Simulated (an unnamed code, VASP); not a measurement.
**One calculation of SiC, two programs**

File INCAR:

```
PREC = Accurate
ENCUT = 600
EDIFF = 1E-6
ISMEAR = 0
SIGMA = 0.05
LREAL = False
LASPH = True
NELM = 120
ALGO = Normal
ISIF = 2
LWAVE = False
LCHARG = True
GGA = PS
LELF = True
LVHAR = True
NBANDS = 11
GGA_COMPAT = False
```

KPOINTS

```
Automatic mesh
0
Gamma
  14 14 14
```

POSCAR

```
SiC
1.0
    0.0000000000      2.1770818764      2.1770818764
    2.1770818764      0.0000000000      2.1770818764
    2.1770818764      2.1770818764      0.0000000000
Si C
1 1
Direct
    0.0000000000      0.0000000000      0.0000000000
    0.7500000000      0.7500000000      0.7500000000
```

Input for the unnamed code:

```yaml
crystal:
  lattice:
    - [0.0, 2.1770818764, 2.1770818764]
    - [2.1770818764, 0.0, 2.1770818764]
    - [2.1770818764, 2.1770818764, 0.0]
  atoms:
    - { symbol: Si, position: [0.0, 0.0, 0.0] }
    - { symbol: C, position: [0.75, 0.75, 0.75] }
basis:
  ecutwfc: 420
  ecutrho_ratio: 4
kpoints:
  mp_grid: { grid: [14, 14, 14] }
hamiltonian:
  xc: pbesol
scf:
  occupations: { method: gaussian, width: 0.05 }
output:
  forces: true
  stress: true
  eigenvalues: true
```

Alike in both runs: task single point; functional PBEsol; k mesh 14 × 14 × 14; occupations gaussian, width 0.05 eV; no spin polarisation.

|  | VASP | unnamed code |
| --- | --- | --- |
| version | VASP 6.6.1 | unnamed code |
| potentials or method | VASP PAW PBE potentials, release 64 (Si, C) | scalar-relativistic, plane waves, PAW |
| plane-wave cutoff (eV) | 600 | 420 |
| valence electrons in the cell | 8 | 8 |

```tsv
	VASP	unnamed code	unnamed code less VASP
gap on the k mesh at the Fermi level (eV)	1.23	1.24	+0.010
least direct gap on the mesh (eV)	4.45	4.46	+0.009
pressure (GPa)	0.6	0.4	-0.22
```

VASP's potentials were made for PBE, not for PBEsol.

Time and hardware:

- unnamed code: 0.28 s of wall time on 8 threads of an Intel Xeon 6975P-C (Granite Rapids), started by `dft run input.yaml --threads 8 --pin off --max-ram 15360MiB --backend cpu --events-out ev --progress --plain --runs-dir out`.

Each run was timed once on a shared host, so it is rough. A time includes anything else that the run computed. The unnamed code was a development build. These times show the scale of the cost.
